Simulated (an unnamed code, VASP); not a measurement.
Two plane-wave programs on CdSe

```
CELL_PARAMETERS angstrom
4.30000 0.00000 0.00000
-2.15000 3.72391 0.00000
0.00000 0.00000 7.02000
ATOMIC_POSITIONS crystal
Cd 0.66667 0.33333 0.50000
Cd 0.33333 0.66667 0.00000
Se 0.66667 0.33333 0.88500
Se 0.33333 0.66667 0.38500
```

Alike in both runs: task single point; functional PBE; k mesh 4 × 4 × 2; occupations fermi-dirac, width 0.05 eV; no spin polarisation.

```csv
,VASP,unnamed code
version,VASP 6.6.1,unnamed code
potentials or method,"VASP PAW PBE potentials, release 64 (Cd, Se)",unnamed-code PAW
plane-wave cutoff (eV),520,420
valence electrons in the cell,36,72
```

The unnamed code gave:

```
gap on the k mesh at the Fermi level (eV)                     : 0.70
least direct gap on the mesh (eV)                             : 0.70
pressure (GPa)                                                : 3.1
traceless stress, the component that is largest in VASP (GPa) : -1.54
rms of the force components (eV/Å)                            : 0.171
```

Q: What did VASP give for the same quantities?

A: gap on the k mesh at the Fermi level (eV): 0.70; least direct gap on the mesh (eV): 0.70; pressure (GPa): 3.4; traceless stress, the component that is largest in VASP (GPa): -1.59; rms of the force components (eV/Å): 0.177.

Atom by atom the forces differ by 0.006 eV/Å (rms over components). The functional is the same, so the differences come from potentials, cutoffs and numerics. VASP's potentials hold 36 valence electrons a cell and the unnamed code's 72, so a difference there can come from the potentials and not from the codes.

The k mesh is coarse, so the values compare programs but aren't converged.

Time and hardware:

- unnamed code: 3.6 s of wall time on 1 thread of an Intel Xeon at 2.3 GHz, started by `dft run input.yaml --threads 1 --pin off --max-ram 3584MiB --backend cpu --events-out ev --progress --plain --runs-dir out`.

Each time is that of a single run on a host shared with other jobs, which can slow it. A run may also have computed things that aren't shown. The unnamed code was a development build. These times show the scale of the cost.
